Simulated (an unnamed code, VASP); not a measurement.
Two plane-wave programs on Te2Mo

INCAR

```
SYSTEM = Te2Mo
ALGO = Normal ; EDIFF = 1E-6
EDIFFG = -0.01 ; ENCUT = 600
GGA = RE ; IBRION = 2
ISIF = 3 ; ISMEAR = -1
IVDW = 13 ; LASPH = .True.
LCHARG = .False. ; LREAL = .False.
LWAVE = .False. ; NELM = 100
NSW = 60 ; PREC = Accurate
SIGMA = 0.05
```

The input KPOINTS:

```
k-points
0
Gamma
  9 9 1
  0 0 0
```

The input POSCAR:

```
Te2Mo
1.0
    3.5624185427      0.0000000000      0.0000000000
   -1.7812092714      3.0851449569      0.0000000000
    0.0000000000      0.0000000000     31.5632657400
Te Mo
6 3
Direct
    0.0000000000      0.0000000000      0.0567620800
    0.3333333333      0.6666666667      0.2889862200
    0.3333333333      0.6666666667      0.8244042500
    0.3333333333      0.6666666667      0.1755957500
    0.3333333333      0.6666666667      0.7110137800
    0.0000000000      0.0000000000      0.9432379200
    0.3333333333      0.6666666667      0.0000000000
    0.0000000000      0.0000000000      0.2323060100
    0.0000000000      0.0000000000      0.7676939900
```

input.yaml

```yaml
crystal:
  lattice:
    - [3.5624185427, 0.0, 0.0]
    - [-1.7812092714, 3.0851449569, 0.0]
    - [0.0, 0.0, 31.56326574]
  atoms:
    - { symbol: Te, position: [0.0, 0.0, 0.05676208] }
    - { symbol: Te, position: [0.3333333333, 0.6666666667, 0.28898622] }
    - { symbol: Te, position: [0.3333333333, 0.6666666667, 0.82440425] }
    - { symbol: Te, position: [0.3333333333, 0.6666666667, 0.17559575] }
    - { symbol: Te, position: [0.3333333333, 0.6666666667, 0.71101378] }
    - { symbol: Te, position: [0.0, 0.0, 0.94323792] }
    - { symbol: Mo, position: [0.3333333333, 0.6666666667, 0.0] }
    - { symbol: Mo, position: [0.0, 0.0, 0.23230601] }
    - { symbol: Mo, position: [0.0, 0.0, 0.76769399] }
hamiltonian:
  xc: revpbe
  pseudopotentials: { kind: paw }
  dispersion: d4
kpoints:
  mp_grid: { grid: [9, 9, 1] }
scf:
  occupations: { method: fermi_dirac, width: 0.05 }
output:
  forces: true
  stress: true
  eigenvalues: true
relax:
  f_tol: 0.01
  max_steps: 40
  cell: { stress_tol: 0.05 }
```

Alike in both runs: task relaxation of cell and atoms; functional revPBE; dispersion D4; k mesh 9 × 9 × 1; occupations fermi-dirac, width 0.05 eV; no spin polarisation.

|  | VASP | unnamed code |
| --- | --- | --- |
| version | VASP 6.6.1 | unnamed code |
| potentials or method | VASP PAW PBE potentials, release 64 (Te, Mo_sv) | unnamed-code PAW |
| plane-wave cutoff (eV) | 600 | 420 |
| valence electrons in the cell | 78 | 138 |

|  | VASP | unnamed code | unnamed code less VASP |
| --- | --- | --- | --- |
| gap on the k mesh at the Fermi level, each at its own relaxed structure (eV) | 0.73 | 0.74 | +0.007 |
| relaxed volume (Å³/atom) | 34.34 | 35.35 | +1.009 |
| relaxed length of the cell vector where the two differ most in proportion (Å) | 29.338 | 30.178 | +0.8391 |

VASP's potentials were made for PBE, not for revPBE. VASP's potentials hold 78 valence electrons a cell and the unnamed code's 138, so a difference there can come from the potentials and not from the codes.

Neither program's run includes spin-orbit coupling. Noted on the unnamed code's run: odd divisions of the mesh miss points on the zone boundary, where band edges often lie, so the gap on the mesh can be too wide; the plane-wave basis is chosen anew once the cell has moved, so the energies of steps on either side of that aren't comparable.

How long it took:

- unnamed code: 39 s of wall time on 4 threads of an Intel Xeon 6975P-C (Granite Rapids), started by `dft run input.yaml --threads 4 --pin off --max-ram 11264MiB --backend cpu --events-out ev --progress --plain --runs-dir out`.

Each run was timed once on a host shared with other jobs, which can slow it. The unnamed code's time covers its whole relaxation, of 6 steps. The unnamed code was a development build.
